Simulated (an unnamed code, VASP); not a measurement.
YAl2: VASP beside the unnamed code

```
Y Al
1.0
     0.00000    3.90409    3.90409
     3.90409    0.00000    3.90409
     3.90409    3.90409    0.00000
Y Al
2 4
Direct
  0.25000 0.25000 0.25000
  0.00000 0.00000 0.00000
  0.62500 0.12500 0.62500
  0.62500 0.62500 0.12500
  0.12500 0.62500 0.62500
  0.62500 0.62500 0.62500
```

Alike in both runs: task single point; functional PBEsol; k mesh 7 × 7 × 7; occupations fermi-dirac, width 0.05 eV; no spin polarisation.

|  | VASP | unnamed code |
| --- | --- | --- |
| version | VASP 6.6.1 | unnamed code |
| potentials or method | VASP PAW PBE potentials, release 64 (Y_sv, Al), cutoff 520 eV | all-electron LAPW, scalar-relativistic |

VASP gave:

* pressure (GPa): 0.0

**Question.** Which values does the unnamed code return?

**Answer.** Pressure (GPa): -0.1.

VASP's potentials were made for PBE, not for PBEsol. The unnamed code ran all-electron here, and VASP with PAW potentials.

Run times:

|  | VASP | unnamed code |
| --- | --- | --- |
| wall time | not given | 12 s |
| run on | 1 core | 2 threads |
| processor | Intel Xeon 6975P-C (Granite Rapids) | Arm Neoverse V1 |
| launch command | `mpirun -np 1 vasp_std > vasp.out` | `dft run input.yaml --threads 2 --pin off --max-ram 5120MiB --backend cpu --events-out ev --progress --plain --runs-dir out` |

Each time is that of a single run on a shared host, so it is rough. A time includes anything else that the run computed. The unnamed code was a development build. These times show the scale of the cost.
